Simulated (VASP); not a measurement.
# RuBrCl in VASP: settings compared

RuBrCl is run at these levels: PBE, r2SCAN; tasks: single point.

All numbers are computed with VASP 6.6.1; they aren't measurements. Logs are shortened: lines on timing, memory, paths and dates and some standing lists are left out, and cuts for length are marked.

## Step 1: The cell of the first run

The cell holds a slab with vacuum, 3 atoms: a = 3.662 Å, b = 3.662 Å, c = 29.956 Å, α = 90.00°, β = 90.00°, γ = 120.00°.

## Step 2: Single point, PBE

Input file INCAR:

```
SYSTEM = RuBrCl
  PREC = Accurate
  ENCUT = 520
  EDIFF = 1E-7
  ISMEAR = 0
  SIGMA = 0.01
  LREAL = .FALSE.
  LASPH = .TRUE.
  NELM = 100
  ALGO = Normal
  ISIF = 2
  LWAVE = .FALSE.
  LCHARG = .FALSE.
  LDIPOL = .TRUE.
  IDIPOL = 3
  DIPOL = 0.5 0.5 0.300
  GGA = PE
  NBANDS = 21
```

Input file KPOINTS:

```
regular mesh
0
G
  12 12 1
  0 0 0
```

Input file POSCAR:

```
RuBrCl
1.0
    3.6616481188      0.0000000000      0.0000000000
   -1.8308240594      3.1710802906      0.0000000000
    0.0000000000      0.0000000000     29.9556252544
Ru Cl Br
1 1 1
Direct
    0.0000000000      0.0000000000      0.3014584531
    0.3333333333      0.6666666667      0.3431505154
    0.6666666667      0.3333333333      0.2567242459
```

Potentials or basis: VASP PAW PBE potentials, release 64 (Ru_pv, Cl, Br).

The run is started by

```bash
> cat potpaw_PBE.64/Ru_pv/POTCAR potpaw_PBE.64/Cl/POTCAR potpaw_PBE.64/Br/POTCAR > POTCAR
> mpirun -np 1 vasp_std > vasp.out
```

OUTCAR:

```text
SYSTEM = RuBrCl
   PREC = Accurate
   ENCUT = 520
   EDIFF = 1E-7
   ISMEAR = 0
   LREAL = .FALSE.
   LASPH = .TRUE.
   NELM = 100
   ISIF = 2
   GGA = PE

 ion  position               nearest neighbor table
   1  0.000  0.000  0.301-   2 2.46   2 2.46   2 2.46   3 2.50   3 2.50   3 2.50
   2  0.333  0.667  0.343-   1 2.46   1 2.46   1 2.46
   3  0.667  0.333  0.257-   1 2.50   1 2.50   1 2.50

  LATTYP: Found a hexagonal cell.
 ALAT       =     3.6616481188
 C/A-ratio  =     8.1809131524

  Lattice vectors:

 A1 = (   3.6616481188,   0.0000000000,   0.0000000000)
 A2 = (  -1.8308240594,   3.1710802906,   0.0000000000)
 A3 = (   0.0000000000,   0.0000000000,  29.9556252544)

Analysis of symmetry for initial positions (statically):
=====================================================================
 Subroutine PRICEL returns:
 Original cell was already a primitive cell.

 Routine SETGRP: Setting up the symmetry group for a
 hexagonal supercell.

 Subroutine GETGRP returns: Found  6 space group operations
 (whereof  6 operations were pure point group operations)
 out of a pool of 24 trial point group operations.

The static configuration has the point symmetry C_3v.

Analysis of symmetry for dynamics (positions and initial velocities):
=====================================================================
 Subroutine PRICEL returns:
 Original cell was already a primitive cell.

 Routine SETGRP: Setting up the symmetry group for a
 hexagonal supercell.

 Subroutine GETGRP returns: Found  6 space group operations
 (whereof  6 operations were pure point group operations)
 out of a pool of 24 trial point group operations.

The dynamic configuration has the point symmetry C_3v.

 Subroutine INISYM returns: Found  6 space group operations
 (whereof  6 operations are pure point group operations),
 and found     1 'primitive' translations

----------------------------------------------------------------------------------------

                                     Primitive cell

  volume of cell :     347.8262

  direct lattice vectors                    reciprocal lattice vectors
     3.661648119  0.000000000  0.000000000     0.273101065  0.157674973  0.000000000
    -1.830824059  3.171080291  0.000000000     0.000000000  0.315349947  0.000000000
     0.000000000  0.000000000 29.955625254     0.000000000  0.000000000  0.033382712

  length of vectors
     3.661648119  3.661648119 29.955625254     0.315349947  0.315349947  0.033382712

  position of ions in fractional coordinates (direct lattice)
     0.000000000  0.000000000  0.301458453
     0.333333333  0.666666667  0.343150515
     0.666666667  0.333333333  0.256724246

  ion indices of the primitive-cell ions
   primitive index   ion index
                 1           1
                 2           2
                 3           3

----------------------------------------------------------------------------------------

 KPOINTS: regular mesh

Automatic generation of k-mesh.
 Grid dimensions read from file:
 generate k-points for:   12   12    1

 Generating k-lattice:

  Cartesian coordinates                     Fractional coordinates (reciprocal lattice)
     0.022758422  0.013139581  0.000000000     0.083333333  0.000000000  0.000000000
     0.000000000  0.026279162  0.000000000     0.000000000  0.083333333  0.000000000
     0.000000000  0.000000000  0.033382712     0.000000000  0.000000000  1.000000000

  Length of vectors
     0.026279162  0.026279162  0.033382712

  Shift w.r.t. Gamma in fractional coordinates (k-lattice)
     0.000000000  0.000000000  0.000000000

 Subroutine IBZKPT returns following result:
 ===========================================

 Found     19 irreducible k-points:

 Following reciprocal coordinates:
            Coordinates               Weight
  0.000000  0.000000  0.000000      1.000000
  0.083333  0.000000  0.000000      6.000000
  0.166667  0.000000  0.000000      6.000000
  0.250000  0.000000  0.000000      6.000000
  0.333333  0.000000  0.000000      6.000000
  0.416667  0.000000  0.000000      6.000000
[... 11 lines left out ...]
  0.333333  0.250000  0.000000     12.000000
  0.333333  0.333333  0.000000      2.000000
   k-points           NKPTS =     19   k-points in BZ     NKDIM =     19   number of bands    NBANDS=     21
   number of dos      NEDOS =    301   number of ions     NIONS =      3
   total plane-waves  NPLWV = 175616
   dimension x,y,z NGX =    28 NGY =   28 NGZ =  224
   dimension x,y,z NGXF=    56 NGYF=   56 NGZF=  448
   ions per type =               1   1   1
   NGX,Y,Z   is equivalent  to a cutoff of  12.71, 12.71, 12.43 a.u.
   NGXF,Y,Z  is equivalent  to a cutoff of  25.43, 25.43, 24.86 a.u.
 SYSTEM =  RuBrCl
   PREC   = accura    normal or accurate (medium, high low for compatibility)
   ISTART =      0    job   : 0-new  1-cont  2-samecut
   ICHARG =      2    charge: 1-file 2-atom 10-const
   ISPIN  =      1    spin polarized calculation?
   LNONCOLLINEAR =      F non collinear calculations
   LSORBIT =      F    spin-orbit coupling
   LASPH  =      T    aspherical Exc in radial PAW
   ENCUT  =  520.0 eV  38.22 Ry    6.18 a.u.   6.81  6.81 55.70*2*pi/ulx,y,z
   NELM   =    100;   NELMIN=  2; NELMDL= -5     # of ELM steps
   EDIFF  = 0.1E-06   stopping-criterion for ELM
   LREAL  =      F    real-space projection
   EDIFFG = 0.1E-05   stopping-criterion for IOM
   NSW    =      0    number of steps for IOM
   IBRION =     -1    ionic relax: 0-MD 1-quasi-New 2-CG
   NFREE  =      0    steps in history (QN), initial steepest desc. (CG)
   ISIF   =      2    stress and relaxation
   ISYM   =      2    0-nonsym 1-usesym 2-fastsym
   POTIM  = 0.5000    time-step for ionic-motion
   TEBEG  =    0.0;   TEEND  =   0.0 temperature during run
   PSTRESS=    0.0 pullay stress
   NELECT =      28.0000    total number of electrons
   NUPDOWN=      -1.0000    fix difference up-down
   EMIN   =  10.00;   EMAX   =-10.00  energy-range for DOS
   EFERMI =   0.00;   METHOD = LEGACY
   ISMEAR =     0;   SIGMA  =   0.01  broadening in eV -4-tet -1-fermi 0-gaus
   EFERMI_NEDOS =   21; number of points for ismear=-14 and -15
   IALGO  =     38    algorithm
   IMIX   =      4    mixing-type and parameters
     AMIX     =   0.40;   BMIX     =  1.00
     AMIX_MAG =   1.60;   BMIX_MAG =  1.00
  volume/ion in A,a.u.               =     115.94       782.42
  Fermi-wavevector in a.u.,A,eV,Ry     =   0.706871  1.335792  6.798375  0.499666
  Thomas-Fermi vector in A             =   1.792767
   LORBIT       =      0    0 simple, 1 ext, 2 COOP (PROOUT), +10 PAW based schemes
   GGA     = PE    functional components
   LHFCALC =     F    Hartree Fock is set to
   AEXX    =    0.0000 exact exchange contribution
   IVDW    =     0    specifies the selected vdW correction
   LEPSILON=     F    determine dielectric tensor
   LRPA    =     F    only Hartree local field effects (RPA)
 non-spin polarized calculation
 Gauss-broadening in eV      SIGMA  =   0.01
  energy-cutoff  :      520.00
  volume of cell :      347.83
 maximum number of plane-waves:      9402
 NGX is ok and might be reduce to    28
   NGX = 13   NGY = 13   NGZ =111

 number of electron      28.0000002 magnetization

 dipolmoment           0.000000      0.000000      0.044356 electrons x Angstroem

 Free energy of the ion-electron system (eV)
  ---------------------------------------------------
  ext. energy  EPLUGINS =         0.00000000
  ---------------------------------------------------
  free energy    TOTEN  =       -13.19995017 eV

  energy without entropy =      -13.19995017  energy(sigma->0) =      -13.19995017

 E-fermi :  -2.9488     XC(G=0):  -2.1637

 val. band max:       -2.9936100179   @ k =   0.2500   0.0000   0.0000
 cond. band min:      -1.8469990873   @ k =   0.2500   0.0000   0.0000
 fundamental gap:      1.1466109306
 Fermi energy:        -2.9488262878

 k-point     1 :       0.0000    0.0000    0.0000
  band No.  band energies     occupation
      1     -44.9566      2.00000
      2     -44.9566      2.00000
      3     -44.9142      2.00000
      4     -19.9858      2.00000
      5     -19.0284      2.00000
      6      -9.0961      2.00000
[... 13 lines left out ...]
     20       1.9505      0.00000
     21       2.2465      0.00000

 k-point     2 :       0.0833    0.0000    0.0000
  band No.  band energies     occupation
      1     -44.9591      2.00000
      2     -44.9572      2.00000
      3     -44.9138      2.00000
      4     -19.9390      2.00000
      5     -19.0301      2.00000
      6      -9.0375      2.00000
[... 13 lines left out ...]
     20       2.2795      0.00000
     21       2.3865      0.00000

 k-point     3 :       0.1667    0.0000    0.0000
  band No.  band energies     occupation
      1     -44.9661      2.00000
      2     -44.9588      2.00000
      3     -44.9125      2.00000
      4     -19.8076      2.00000
      5     -19.0350      2.00000
      6      -8.8941      2.00000
[... 13 lines left out ...]
     20       2.6708      0.00000
     21       2.8010      0.00000
[... 337 lines left out ...]
 k-point    18 :       0.3333    0.2500    0.0000
  band No.  band energies     occupation
      1     -44.9877      2.00000
      2     -44.9767      2.00000
      3     -44.9068      2.00000
      4     -19.1150      2.00000
      5     -19.0756      2.00000
      6      -9.1715      2.00000
[... 13 lines left out ...]
     20       4.9517      0.00000
     21       5.3295      0.00000

 k-point    19 :       0.3333    0.3333    0.0000
  band No.  band energies     occupation
      1     -44.9834      2.00000
      2     -44.9826      2.00000
      3     -44.9066      2.00000
      4     -19.0921      2.00000
      5     -19.0700      2.00000
      6      -8.8754      2.00000
[... 13 lines left out ...]
     20       4.9936      0.00000
     21       5.2882      0.00000

------------------------ aborting loop because EDIFF is reached ----------------------------------------

 vacuum level on the upper side and lower side of the slab       (xc-potential included)         0.334        -0.345

  FORCE on cell =-STRESS in cart. coord.  units (eV):
  Direction    XX          YY          ZZ          XY          YZ          ZX
  --------------------------------------------------------------------------------------
  -------------------------------------------------------------------------------------
  Total        0.3320731      0.3320731     -0.2883242      0.0000000      0.0000000      0.0000000
  in kB        1.5296145      1.5296145     -1.3280961      0.0000000      0.0000000      0.0000000
  external PRESSURE =       0.5770443 kB  Pullay stress =       0.0000000 kB

 VOLUME and BASIS-vectors are now :
 -----------------------------------------------------------------------------
  energy-cutoff  :      520.00
  volume of cell :      347.83
      direct lattice vectors                 reciprocal lattice vectors
     3.661648119  0.000000000  0.000000000     0.273101065  0.157674973  0.000000000
    -1.830824059  3.171080291  0.000000000     0.000000000  0.315349947  0.000000000
     0.000000000  0.000000000 29.955625254     0.000000000  0.000000000  0.033382712

 POSITION                                       TOTAL-FORCE (eV/Angst)
 -----------------------------------------------------------------------------------
      0.00000      0.00000      9.03038        -0.000000      0.000000     -0.076688
     -0.00000      2.11405     10.27929         0.000000      0.000000     -0.062595
      1.83082      1.05703      7.69034         0.000000     -0.000000      0.139283
 -----------------------------------------------------------------------------------
    total drift:                                0.000000      0.000000     -0.000274

  FREE ENERGIE OF THE ION-ELECTRON SYSTEM (eV)
  ---------------------------------------------------
  free  energy   TOTEN  =       -13.1999501697 eV

  energy  without entropy=      -13.1999501697  energy(sigma->0) =      -13.19995017

 vacuum level on the upper side and lower side of the slab         2.174         1.482
```

Wall time 7.8 min (1 thread of Oxide Virtual Turin-like, shared host); peak memory 0.48 GiB.

Results:

- Free energy: -13.2000 eV
- Largest force: 0.139 eV/Å
- Band gap on the k mesh: 1.15 eV

Forces on the atoms (eV/Å):
```
Ru   0.000  0.000 -0.077
Cl   0.000  0.000 -0.063
Br   0.000  0.000  0.139
```

## Step 3: Single point, r2SCAN

POSCAR is that of step 2.

Input file INCAR.step1:

```
ALGO = Normal
DIPOL = 0.5 0.5 0.300
EDIFF = 1E-4
ENCUT = 520
GGA = PE
IDIPOL = 3
ISMEAR = 0
LASPH = True
LCHARG = False
LDIPOL = True
LREAL = False
LWAVE = True
NBANDS = 21
NELM = 80
PREC = Accurate
SIGMA = 0.01
```

Input file INCAR.step2:

```
ALGO = Normal
DIPOL = 0.5 0.5 0.300
EDIFF = 1E-6
ENCUT = 520
IDIPOL = 3
ISIF = 2
ISMEAR = 0
ISTART = 1
LASPH = True
LCHARG = False
LDIPOL = True
LMIXTAU = True
LREAL = False
LWAVE = False
METAGGA = R2SCAN
NBANDS = 21
NELM = 80
PREC = Accurate
SIGMA = 0.01
```

Input file KPOINTS:

```
k-points
0
Gamma
  12 12 1
```

Potentials or basis: VASP PAW PBE potentials, release 64 (Ru_pv, Cl, Br).

The run is started by

```bash
> cat potpaw_PBE.64/Ru_pv/POTCAR potpaw_PBE.64/Cl/POTCAR potpaw_PBE.64/Br/POTCAR > POTCAR
> cp INCAR.step1 INCAR
> mpirun -np 1 vasp_std > vasp.out
> cp INCAR.step2 INCAR
> mpirun -np 1 vasp_std > vasp.out
```

Wall time 24 min (1 thread of Oxide Virtual Turin-like, shared host); peak memory 0.52 GiB.

Results (log left out):

```yaml
Free_energy: -45.8413 eV
Largest_force: 0.026 eV/Å
Band_gap_on_the_k_mesh: 1.62 eV
```

Forces on the atoms (eV/Å):
```
Ru   0.000  0.000 -0.007
Cl   0.000  0.000  0.026
Br   0.000  0.000 -0.019
```

Levels at points of the mesh, in eV from the valence-band top:
| k point | band 10 | band 11 | band 12 | band 13 | band 14 | band 15 | band 16 | band 17 | band 18 | band 19 |
| --- | --- | --- | --- | --- | --- | --- | --- | --- | --- | --- |
| (0.00, 0.00, 0.00) | -2.97 | -2.97 | -1.13 | -1.13 | -0.17 | 2.27 | 2.27 | 4.39 | 5.05 | 5.30 |
| (0.50, 0.00, 0.00) | -4.10 | -3.87 | -1.10 | -0.40 | -0.24 | 2.26 | 2.39 | 5.94 | 6.19 | 8.00 |

Caveat: the PAW data sets were made with another functional, which shifts forces and pressure a little.
